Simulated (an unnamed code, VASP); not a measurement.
# Two plane-wave programs on SrAlZnC6N6

INCAR

```
  ALGO = Normal
  EDIFF = 1E-6
  EDIFFG = -0.04
  ENCUT = 600
  GGA = PE
  IBRION = 2
  ISIF = 3
  ISMEAR = 0
  LASPH = True
  LCHARG = False
  LREAL = Auto
  LWAVE = False
  NELM = 60
  NSW = 90
  PREC = Accurate
  SIGMA = 0.1
```

KPOINTS

```
k-points
0
Gamma
  4 4 4
```

POSCAR

```
SrAlZnC6N6
1.0
    0.0000000000      5.0525000000      5.0525000000
    5.0525000000      0.0000000000      5.0525000000
    5.0525000000      5.0525000000      0.0000000000
Sr Al Zn C N
1 1 1 6 6
Direct
    0.7500000000      0.7500000000      0.7500000000
    0.0000000000      0.0000000000      0.0000000000
    0.5000000000      0.5000000000      0.5000000000
    0.8144482900      0.1855517100      0.1855517100
    0.1855517100      0.1855517100      0.8144482900
    0.8144482900      0.1855517100      0.8144482900
    0.1855517100      0.8144482900      0.8144482900
    0.8144482900      0.8144482900      0.1855517100
    0.1855517100      0.8144482900      0.1855517100
    0.6986640300      0.3013359700      0.3013359700
    0.3013359700      0.3013359700      0.6986640300
    0.6986640300      0.3013359700      0.6986640300
    0.3013359700      0.6986640300      0.6986640300
    0.6986640300      0.6986640300      0.3013359700
    0.3013359700      0.6986640300      0.3013359700
```

Input for the unnamed code:

```yaml
crystal:
  lattice:
    - [0.0, 5.0525, 5.0525]
    - [5.0525, 0.0, 5.0525]
    - [5.0525, 5.0525, 0.0]
  atoms:
    - { symbol: Sr, position: [0.75, 0.75, 0.75] }
    - { symbol: Al, position: [0.0, 0.0, 0.0] }
    - { symbol: Zn, position: [0.5, 0.5, 0.5] }
    - { symbol: C, position: [0.81444829, 0.18555171, 0.18555171] }
    - { symbol: C, position: [0.18555171, 0.18555171, 0.81444829] }
    - { symbol: C, position: [0.81444829, 0.18555171, 0.81444829] }
    - { symbol: C, position: [0.18555171, 0.81444829, 0.81444829] }
    - { symbol: C, position: [0.81444829, 0.81444829, 0.18555171] }
    - { symbol: C, position: [0.18555171, 0.81444829, 0.18555171] }
    - { symbol: "N", position: [0.69866403, 0.30133597, 0.30133597] }
    - { symbol: "N", position: [0.30133597, 0.30133597, 0.69866403] }
    - { symbol: "N", position: [0.69866403, 0.30133597, 0.69866403] }
    - { symbol: "N", position: [0.30133597, 0.69866403, 0.69866403] }
    - { symbol: "N", position: [0.69866403, 0.69866403, 0.30133597] }
    - { symbol: "N", position: [0.30133597, 0.69866403, 0.30133597] }
basis:
  ecutwfc: 420
kpoints:
  mp_grid: { grid: [4, 4, 4] }
hamiltonian:
  xc: pbe
scf:
  occupations: { method: gaussian, width: 0.1 }
  lower_state_search: "off"
output:
  forces: true
  stress: true
  eigenvalues: true
relax:
  adjacent_minimum: "off"
  f_tol: 0.04
  max_steps: 70
  cell: { stress_tol: 0.4 }
```

Alike in both runs: task relaxation of cell and atoms; functional PBE; k mesh 4 × 4 × 4; occupations gaussian, width 0.1 eV; no spin polarisation.

|  | VASP | unnamed code |
| --- | --- | --- |
| version | VASP 6.6.1 | unnamed code |
| potentials or method | VASP PAW PBE potentials, release 64 (Sr_sv, Al, Zn, C, N), cutoff 600 eV | scalar-relativistic, plane waves, PAW |
| valence electrons in the cell | 79 | 79 |

|  | VASP | unnamed code | unnamed code less VASP |
| --- | --- | --- | --- |
| gap on the k mesh at the Fermi level, each at its own relaxed structure (eV) | none | none | - |
| relaxed volume (Å³/atom) | 20.80 | 20.80 | -0.001 |
| relaxed length of the cell vector where the two differ most in proportion (Å) | 7.613 | 7.613 | -0.0002 |

A gap of «none» marks a metal or a gap that the smearing closes.

Noted on VASP's run: the standard files for N, O and F lose accuracy on very short bonds; the volume moved by over 15 %.

How long it took:

|  | unnamed code | VASP |
| --- | --- | --- |
| wall time | 43 s | not given |
| run on | 1 thread | 1 core |
| processor | Intel Xeon 6975P-C (Granite Rapids) | Intel Xeon Platinum 8488C (Sapphire Rapids) |
| launch command | `dft run input.yaml --threads 1 --pin off --max-ram 2560MiB --backend cpu --events-out ev --progress --plain --runs-dir out` | `mpirun -np 1 vasp_std > vasp.out` |

Each time is that of a single run on a shared host, so it is rough. The unnamed code's time covers its whole relaxation, of 7 steps. The unnamed code was a development build.
